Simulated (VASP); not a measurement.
**B3As5: relaxation of cell and atoms with PBE**

B3As5:

```
B As
1.0
     3.60500    2.08135    2.94333
    -3.60500    2.08135    2.94333
     0.00000   -4.16270    2.94333
B As
3 5
Direct
  0.50000 0.00000 0.50000
  0.50000 0.50000 0.00000
  0.00000 0.50000 0.50000
  0.13000 0.13000 0.13000
  0.25000 0.75000 0.25000
  0.75000 0.25000 0.25000
  0.25000 0.25000 0.75000
  0.73000 0.73000 0.73000
```

```json
{"Program": "VASP 6.6.1", "Task": "relaxation of cell and atoms", "Functional": "PBE", "Potentials or basis": "VASP PAW PBE potentials, release 64 (B, As)", "Cutoff": "500 eV", "k mesh": "3 × 3 × 3", "Occupations": "gaussian, width 0.2 eV", "Spin": "no spin polarisation", "Dipole correction": "no", "Further INCAR settings": "ALGO = Normal; EDIFF = 1e-07; IBRION = 2; EDIFFG = -0.08; NSW = 36; ISIF = 3"}
```

```yaml
Relaxed_volume: 16.56 Å³/atom
Relaxed_cell: a = 5.103 Å, b = 5.103 Å, c = 5.103 Å, α = 92.51°, β = 92.51°, γ = 92.51°
Space_group_after_relaxing_to_0.1_Å: R3m (No. 160)
Energy_gained_by_relaxing: 443.6 meV/atom
Ionic_steps: 28
Pressure_after_relaxing: -0.4 GPa
Largest_force_after_relaxing: 0.060 eV/Å
Band_gap_on_the_k_mesh: zero (bands 17 and 18 overlap by 0.48 eV)
```

Forces in eV/Å, atoms in the order of the input:
```
B    0.036 -0.021 -0.004
B    0.000  0.041 -0.004
B   -0.036 -0.021 -0.004
As   0.000  0.000  0.001
As   0.003 -0.002  0.023
As  -0.003 -0.002  0.023
As   0.000  0.003  0.023
As   0.000  0.000 -0.060
```

Stress tensor (GPa, compression positive):
```
-0.64  0.00  0.00
 0.00 -0.64  0.00
 0.00  0.00  0.22
```

The path:
```csv
step,energy change (eV),largest force (eV/Å),pressure (GPa),volume (Å³)
1,0.0000,6.2827,8.63,132.51
2,-1.4670,1.8417,-7.65,150.08
3,-2.0112,1.2159,-4.65,142.76
4,-2.0122,1.2198,-4.51,142.56
5,-2.3829,1.3808,-0.39,134.58
6,-2.4633,1.4458,3.22,129.34
7,-2.7193,0.8177,1.27,130.39
8,-2.7571,0.6893,0.40,130.89
9,-2.8394,0.8436,-1.00,131.92
10,-2.8755,0.8645,-2.16,132.98
11,-2.9204,0.8577,-1.82,132.16
12,-3.0612,1.0218,-0.66,129.69
13,-3.0442,2.9046,4.53,124.68
14,-3.1413,0.9406,0.42,128.21
15,-3.1822,1.4191,2.21,126.45
16,-3.2145,1.7485,2.36,126.51
17,-3.2145,1.7648,2.36,126.51
18,-3.2850,1.1764,1.19,127.76
19,-3.3303,0.5781,-0.57,129.93
20,-3.3654,0.4775,-0.49,130.08
21,-3.4282,0.6551,-0.20,130.52
22,-3.4357,0.7318,-0.05,130.73
23,-3.4725,0.6275,0.02,130.86
24,-3.5295,0.3329,0.26,131.24
25,-3.5318,0.2648,0.34,131.33
26,-3.5404,0.1668,-0.01,132.00
27,-3.5414,0.2212,-0.18,132.32
28,-3.5488,0.0597,-0.36,132.48
```

Final structure:
```
B As
1.0
     3.68654    2.12842    2.81407
    -3.68654    2.12842    2.81407
     0.00000   -4.25685    2.81407
B As
3 5
Direct
  0.51434 0.00857 0.51434
  0.51434 0.51434 0.00857
  0.00857 0.51434 0.51434
  0.03452 0.03452 0.03452
  0.28749 0.71722 0.28749
  0.71722 0.28749 0.28749
  0.28749 0.28749 0.71722
  0.74605 0.74605 0.74605
```

Levels at points of the mesh, in eV from the Fermi level:
| k point | band 15 | band 16 | band 17 | band 18 | band 19 | band 20 |
| --- | --- | --- | --- | --- | --- | --- |
| (0.00, 0.00, 0.00) | -1.98 | -1.98 | -1.86 | -0.27 | -0.27 | -0.21 |

It took 15 min on 1 thread of Intel Xeon 8259CL, on a shared host, peak memory 0.25 GiB.

Caveat: the k points lie up to 0.41 Å⁻¹ apart in the final cell; semilocal functionals underestimate gaps, and a narrow one can read as zero; the relaxation stopped at a loose force limit of 0.08 eV/Å, so its end isn't a converged minimum.
